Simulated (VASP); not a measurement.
Runs of VASP 6.6.1 on ZrS2. The structure is that of space group R3m (No. 160), or close to it. The cells are those of the table. 

```csv
cell,gap on the mesh (eV),pressure (GPa),largest force (eV/Å)
"a = 6.282 Å, angles 31.8°, 3 atoms",0.11,13.5,1.46
"a = 6.507 Å, angles 31.8°, 3 atoms",0.28,1.3,(c)
"a = 6.397 Å, angles 31.8°, 3 atoms",0.20,6.6,(b)
"a = 6.614 Å, angles 31.8°, 3 atoms",0.35,-2.9,0.54
"a = 6.717 Å, angles 31.8°, 3 atoms",0.41,-6.1,(a)
```

Alike in all rows: task single point; level PBE; potentials or basis VASP PAW PBE potentials, release 64 (Zr_sv, S); no spin polarisation; k mesh 4 × 4 × 4; cutoff (eV) 500; smearing gaussian 0.01 eV.

**Question.** Estimate the missing entries.

**Answer.** (a) 1.00; (b) 0.66; (c) 0.01.

Caveats: all runs use coarse meshes; forces of over 1 eV/Å act on the atoms, so gaps and moduli don't describe the material at rest (some runs).

A k mesh can miss the band edges, and the runs leave out spin-orbit coupling on Zr.

Run times: 5 timed runs behind this (PBE single point; inputs of 3 atoms) took 64 s to 1.9 min of wall time each (median 83 s), on one MPI rank of Intel Xeon 8259CL. Launch command: `mpirun -np 1 vasp_std > vasp.out`. The hosts were shared, so the times are rough.
